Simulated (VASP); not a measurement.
# GaAs in VASP: notebook

The runs below take GaAs through single point, with PBE.

Program: VASP 6.6.1. These are calculated values, not measurements. Logs are shortened: lines on timing, memory, paths and dates and some standing lists are left out, and cuts for length are marked.

### 1 The cell of the first run

The cell holds a slab with vacuum, 2 atoms: a = 4.118 Å, b = 4.118 Å, c = 28.000 Å, α = 90.00°, β = 90.00°, γ = 120.00°.

### 2 Single point, PBE

INCAR reads:

```
SYSTEM = GaAs
ALGO = Normal
DIPOL = 0.5 0.5 0.500
EDIFF = 1E-6
ENCUT = 400
GGA = PE
GGA_COMPAT = .FALSE.
IDIPOL = 3
ISIF = 2
ISMEAR = 0
LASPH = .TRUE.
LCHARG = .FALSE.
LDIPOL = .TRUE.
LREAL = .FALSE.
LWAVE = .FALSE.
NBANDS = 16
NELM = 120
NELMDL = -8
PREC = Accurate
SIGMA = 0.02
```

KPOINTS reads:

```
k-points
0
G
  9 9 1
  0 0 0
```

POSCAR reads:

```
GaAs
1.0
    4.1180000000      0.0000000000      0.0000000000
   -2.0590000000      3.5662926128      0.0000000000
    0.0000000000      0.0000000000     28.0000000000
Ga As
1 1
Direct
    0.3333333333      0.6666666667      0.5025535714
    0.6666666667      0.3333333333      0.4974464286
```

Potentials or basis: VASP PAW PBE potentials, release 64 (Ga_d, As).

Started as:

```sh
$ cat potpaw_PBE.64/Ga_d/POTCAR potpaw_PBE.64/As/POTCAR > POTCAR
$ mpirun -np 1 vasp_std > vasp.out
```

OUTCAR:

```text
SYSTEM = GaAs
   EDIFF = 1E-6
   ENCUT = 400
   GGA = PE
   ISIF = 2
   ISMEAR = 0
   LASPH = .TRUE.
   LREAL = .FALSE.
   NELM = 120
   NELMDL = -8
   PREC = Accurate

 ion  position               nearest neighbor table
   1  0.333  0.667  0.503-   2 2.38   2 2.38   2 2.38
   2  0.667  0.333  0.497-   1 2.38   1 2.38   1 2.38

  LATTYP: Found a hexagonal cell.
 ALAT       =     4.1180000000
 C/A-ratio  =     6.7994171928

  Lattice vectors:

 A1 = (   4.1180000000,   0.0000000000,   0.0000000000)
 A2 = (  -2.0590000000,   3.5662926128,   0.0000000000)
 A3 = (   0.0000000000,   0.0000000000,  28.0000000000)

Analysis of symmetry for initial positions (statically):
=====================================================================
 Subroutine PRICEL returns:
 Original cell was already a primitive cell.

 Routine SETGRP: Setting up the symmetry group for a
 hexagonal supercell.

 Subroutine GETGRP returns: Found  6 space group operations
 (whereof  6 operations were pure point group operations)
 out of a pool of 24 trial point group operations.

The static configuration has the point symmetry C_3v.

Analysis of symmetry for dynamics (positions and initial velocities):
=====================================================================
 Subroutine PRICEL returns:
 Original cell was already a primitive cell.

 Routine SETGRP: Setting up the symmetry group for a
 hexagonal supercell.

 Subroutine GETGRP returns: Found  6 space group operations
 (whereof  6 operations were pure point group operations)
 out of a pool of 24 trial point group operations.

The dynamic configuration has the point symmetry C_3v.

 Subroutine INISYM returns: Found  6 space group operations
 (whereof  6 operations are pure point group operations),
 and found     1 'primitive' translations

----------------------------------------------------------------------------------------

                                     Primitive cell

  volume of cell :     411.2078

  direct lattice vectors                    reciprocal lattice vectors
     4.118000000  0.000000000  0.000000000     0.242836328  0.140201620  0.000000000
    -2.059000000  3.566292613  0.000000000     0.000000000  0.280403239  0.000000000
     0.000000000  0.000000000 28.000000000     0.000000000  0.000000000  0.035714286

  length of vectors
     4.118000000  4.118000000 28.000000000     0.280403239  0.280403239  0.035714286

  position of ions in fractional coordinates (direct lattice)
     0.333333333  0.666666667  0.502553571
     0.666666667  0.333333333  0.497446429

  ion indices of the primitive-cell ions
   primitive index   ion index
                 1           1
                 2           2

----------------------------------------------------------------------------------------

 KPOINTS: k-points

Automatic generation of k-mesh.
 Grid dimensions read from file:
 generate k-points for:    9    9    1

 Generating k-lattice:

  Cartesian coordinates                     Fractional coordinates (reciprocal lattice)
     0.026981814  0.015577958  0.000000000     0.111111111 -0.000000000  0.000000000
     0.000000000  0.031155915  0.000000000     0.000000000  0.111111111  0.000000000
     0.000000000  0.000000000  0.035714286     0.000000000  0.000000000  1.000000000

  Length of vectors
     0.031155915  0.031155915  0.035714286

  Shift w.r.t. Gamma in fractional coordinates (k-lattice)
     0.000000000  0.000000000  0.000000000

 Subroutine IBZKPT returns following result:
 ===========================================

 Found     12 irreducible k-points:

 Following reciprocal coordinates:
            Coordinates               Weight
  0.000000  0.000000  0.000000      1.000000
  0.111111  0.000000  0.000000      6.000000
  0.222222  0.000000  0.000000      6.000000
  0.333333  0.000000  0.000000      6.000000
  0.444444  0.000000  0.000000      6.000000
  0.111111  0.111111  0.000000      6.000000
  0.222222  0.111111  0.000000     12.000000
  0.333333  0.111111  0.000000     12.000000
  0.444444  0.111111  0.000000      6.000000
  0.222222  0.222222  0.000000      6.000000
  0.333333  0.222222  0.000000     12.000000
  0.333333  0.333333  0.000000      2.000000
   k-points           NKPTS =     12   k-points in BZ     NKDIM =     12   number of bands    NBANDS=     16
   number of dos      NEDOS =    301   number of ions     NIONS =      2
   total plane-waves  NPLWV = 150528
   dimension x,y,z NGX =    28 NGY =   28 NGZ =  192
   dimension x,y,z NGXF=    56 NGYF=   56 NGZF=  384
   ions per type =               1   1
   NGX,Y,Z   is equivalent  to a cutoff of  11.30, 11.30, 11.40 a.u.
   NGXF,Y,Z  is equivalent  to a cutoff of  22.61, 22.61, 22.80 a.u.
 SYSTEM =  GaAs
   PREC   = accura    normal or accurate (medium, high low for compatibility)
   ISTART =      0    job   : 0-new  1-cont  2-samecut
   ICHARG =      2    charge: 1-file 2-atom 10-const
   ISPIN  =      1    spin polarized calculation?
   LNONCOLLINEAR =      F non collinear calculations
   LSORBIT =      F    spin-orbit coupling
   LASPH  =      T    aspherical Exc in radial PAW
   ENCUT  =  400.0 eV  29.40 Ry    5.42 a.u.   6.72  6.72 45.66*2*pi/ulx,y,z
   NELM   =    120;   NELMIN=  2; NELMDL= -8     # of ELM steps
   EDIFF  = 0.1E-05   stopping-criterion for ELM
   LREAL  =      F    real-space projection
   EDIFFG = 0.1E-04   stopping-criterion for IOM
   NSW    =      0    number of steps for IOM
   IBRION =     -1    ionic relax: 0-MD 1-quasi-New 2-CG
   NFREE  =      0    steps in history (QN), initial steepest desc. (CG)
   ISIF   =      2    stress and relaxation
   ISYM   =      2    0-nonsym 1-usesym 2-fastsym
   POTIM  = 0.5000    time-step for ionic-motion
   TEBEG  =    0.0;   TEEND  =   0.0 temperature during run
   PSTRESS=    0.0 pullay stress
   NELECT =      18.0000    total number of electrons
   NUPDOWN=      -1.0000    fix difference up-down
   EMIN   =  10.00;   EMAX   =-10.00  energy-range for DOS
   EFERMI =   0.00;   METHOD = LEGACY
   ISMEAR =     0;   SIGMA  =   0.02  broadening in eV -4-tet -1-fermi 0-gaus
   EFERMI_NEDOS =   21; number of points for ismear=-14 and -15
   IALGO  =     38    algorithm
   IMIX   =      4    mixing-type and parameters
     AMIX     =   0.40;   BMIX     =  1.00
     AMIX_MAG =   1.60;   BMIX_MAG =  1.00
  volume/ion in A,a.u.               =     205.60      1387.48
  Fermi-wavevector in a.u.,A,eV,Ry     =   0.576959  1.090295  4.529136  0.332882
  Thomas-Fermi vector in A             =   1.619670
   LORBIT       =      0    0 simple, 1 ext, 2 COOP (PROOUT), +10 PAW based schemes
   GGA     = PE    functional components
   LHFCALC =     F    Hartree Fock is set to
   AEXX    =    0.0000 exact exchange contribution
   IVDW    =     0    specifies the selected vdW correction
   LEPSILON=     F    determine dielectric tensor
   LRPA    =     F    only Hartree local field effects (RPA)
 non-spin polarized calculation
 Gauss-broadening in eV      SIGMA  =   0.02
  energy-cutoff  :      400.00
  volume of cell :      411.21
 maximum number of plane-waves:      7507
 NGX is ok and might be reduce to    28
   NGX = 13   NGY = 13   NGZ = 91

 dipolmoment           0.000000      0.000000      0.000001 electrons x Angstroem

 number of electron      18.0000002 magnetization

 dipolmoment           0.000000      0.000000     -0.015781 electrons x Angstroem

 Free energy of the ion-electron system (eV)
  ---------------------------------------------------
  ext. energy  EPLUGINS =         0.00000000
  ---------------------------------------------------
  free energy    TOTEN  =        -7.35724824 eV

  energy without entropy =       -7.35696963  energy(sigma->0) =       -7.35710894

 E-fermi :  -4.1867     XC(G=0):  -1.5468

 val. band max:       -4.3571517686   @ k =   0.0000   0.0000   0.0000
 cond. band min:      -4.1866829877   @ k =   0.3333   0.3333   0.0000
 fundamental gap:      0.1704687809
 Fermi energy:        -4.1866829877

 k-point     1 :       0.0000    0.0000    0.0000
  band No.  band energies     occupation
      1     -19.1820      2.00000
      2     -19.0747      2.00000
      3     -19.0747      2.00000
      4     -19.0334      2.00000
      5     -19.0334      2.00000
      6     -15.6120      2.00000
[... 8 lines left out ...]
     15       0.9760      0.00000
     16       1.3777      0.00000

 k-point     2 :       0.1111    0.0000    0.0000
  band No.  band energies     occupation
      1     -19.1774      2.00000
      2     -19.0764      2.00000
      3     -19.0703      2.00000
      4     -19.0348      2.00000
      5     -19.0335      2.00000
      6     -15.5067      2.00000
[... 8 lines left out ...]
     15       1.1126      0.00000
     16       1.4328      0.00000

 k-point     3 :       0.2222    0.0000    0.0000
  band No.  band energies     occupation
      1     -19.1671      2.00000
      2     -19.0797      2.00000
      3     -19.0592      2.00000
      4     -19.0383      2.00000
      5     -19.0332      2.00000
      6     -15.2039      2.00000
[... 8 lines left out ...]
     15       1.5911      0.00000
     16       1.9636      0.00000

 k-point     4 :       0.3333    0.0000    0.0000
  band No.  band energies     occupation
      1     -19.1585      2.00000
      2     -19.0812      2.00000
      3     -19.0481      2.00000
      4     -19.0422      2.00000
      5     -19.0314      2.00000
      6     -14.7635      2.00000
[... 8 lines left out ...]
     15       2.6574      0.00000
     16       2.7379      0.00000

 k-point     5 :       0.4444    0.0000    0.0000
  band No.  band energies     occupation
      1     -19.1552      2.00000
      2     -19.0805      2.00000
      3     -19.0447      2.00000
      4     -19.0433      2.00000
      5     -19.0278      2.00000
      6     -14.3726      2.00000
[... 8 lines left out ...]
     15       3.3151      0.00000
     16       3.6386      0.00000

 k-point     6 :       0.1111    0.1111    0.0000
  band No.  band energies     occupation
      1     -19.1697      2.00000
      2     -19.0794      2.00000
      3     -19.0623      2.00000
      4     -19.0371      2.00000
      5     -19.0335      2.00000
      6     -15.3021      2.00000
[... 8 lines left out ...]
     15       1.4618      0.00000
     16       1.8361      0.00000

 k-point     7 :       0.2222    0.1111    0.0000
  band No.  band energies     occupation
      1     -19.1592      2.00000
      2     -19.0830      2.00000
      3     -19.0513      2.00000
      4     -19.0405      2.00000
      5     -19.0327      2.00000
      6     -14.9248      2.00000
[... 8 lines left out ...]
     15       2.0140      0.00000
     16       2.4455      0.00000

 k-point     8 :       0.3333    0.1111    0.0000
  band No.  band energies     occupation
      1     -19.1520      2.00000
      2     -19.0842      2.00000
      3     -19.0451      2.00000
      4     -19.0430      2.00000
      5     -19.0297      2.00000
      6     -14.4842      2.00000
[... 8 lines left out ...]
     15       2.8748      0.00000
     16       3.1253      0.00000

 k-point     9 :       0.4444    0.1111    0.0000
  band No.  band energies     occupation
      1     -19.1498      2.00000
      2     -19.0840      2.00000
      3     -19.0451      2.00000
      4     -19.0426      2.00000
      5     -19.0275      2.00000
      6     -14.2580      2.00000
[... 8 lines left out ...]
     15       3.7808      0.00000
     16       3.9928      0.00000

 k-point    10 :       0.2222    0.2222    0.0000
  band No.  band energies     occupation
      1     -19.1481      2.00000
      2     -19.0881      2.00000
      3     -19.0457      2.00000
      4     -19.0424      2.00000
      5     -19.0308      2.00000
      6     -14.5298      2.00000
[... 8 lines left out ...]
     15       2.7160      0.00000
     16       2.8717      0.00000

 k-point    11 :       0.3333    0.2222    0.0000
  band No.  band energies     occupation
      1     -19.1395      2.00000
      2     -19.0920      2.00000
      3     -19.0448      2.00000
      4     -19.0429      2.00000
      5     -19.0285      2.00000
      6     -14.1942      2.00000
[... 8 lines left out ...]
     15       3.6129      0.00000
     16       3.7609      0.00000

 k-point    12 :       0.3333    0.3333    0.0000
  band No.  band energies     occupation
      1     -19.1313      2.00000
      2     -19.0979      2.00000
      3     -19.0441      2.00000
      4     -19.0437      2.00000
      5     -19.0282      2.00000
      6     -14.0638      2.00000
[... 8 lines left out ...]
     15       3.3560      0.00000
     16       3.8518      0.00000

------------------------ aborting loop because EDIFF is reached ----------------------------------------

 vacuum level on the upper side and lower side of the slab       (xc-potential included)        -0.104         0.087

  FORCE on cell =-STRESS in cart. coord.  units (eV):
  Direction    XX          YY          ZZ          XY          YZ          ZX
  --------------------------------------------------------------------------------------
  -------------------------------------------------------------------------------------
  Total       -0.2739008     -0.2739008     -0.0331588      0.0000000      0.0000000      0.0000000
  in kB       -1.0671920     -1.0671920     -0.1291958      0.0000000      0.0000000      0.0000000
  external PRESSURE =      -0.7545266 kB  Pullay stress =       0.0000000 kB

 VOLUME and BASIS-vectors are now :
 -----------------------------------------------------------------------------
  energy-cutoff  :      400.00
  volume of cell :      411.21
      direct lattice vectors                 reciprocal lattice vectors
     4.118000000  0.000000000  0.000000000     0.242836328  0.140201620  0.000000000
    -2.059000000  3.566292613  0.000000000     0.000000000  0.280403239  0.000000000
     0.000000000  0.000000000 28.000000000     0.000000000  0.000000000  0.035714286

 POSITION                                       TOTAL-FORCE (eV/Angst)
 -----------------------------------------------------------------------------------
     -0.00000      2.37753     14.07150        -0.000000      0.000000      0.183074
      2.05900      1.18876     13.92850         0.000000      0.000000     -0.183074
 -----------------------------------------------------------------------------------
    total drift:                               -0.000003      0.000001      0.000135

  FREE ENERGIE OF THE ION-ELECTRON SYSTEM (eV)
  ---------------------------------------------------
  free  energy   TOTEN  =        -7.3572482428 eV

  energy  without entropy=       -7.3569696307  energy(sigma->0) =       -7.35710894

 vacuum level on the upper side and lower side of the slab         0.873         1.068
```

It took 2.1 min on 1 thread of Intel Xeon (Emerald Rapids), shared host; peak memory 0.4 GiB.

What came out:

```
Free energy            : -7.3572 eV
Largest force          : 0.183 eV/Å
Band gap on the k mesh : zero (bands 9 and 10 overlap by 0.17 eV)
```

Forces in eV/Å, atoms in the order of the input:
```
Ga   0.000  0.000  0.183
As   0.000  0.000 -0.183
```

[end of part 1 of 2]

The gap in the log of VASP goes by the Fermi energy; the results here count the filled bands.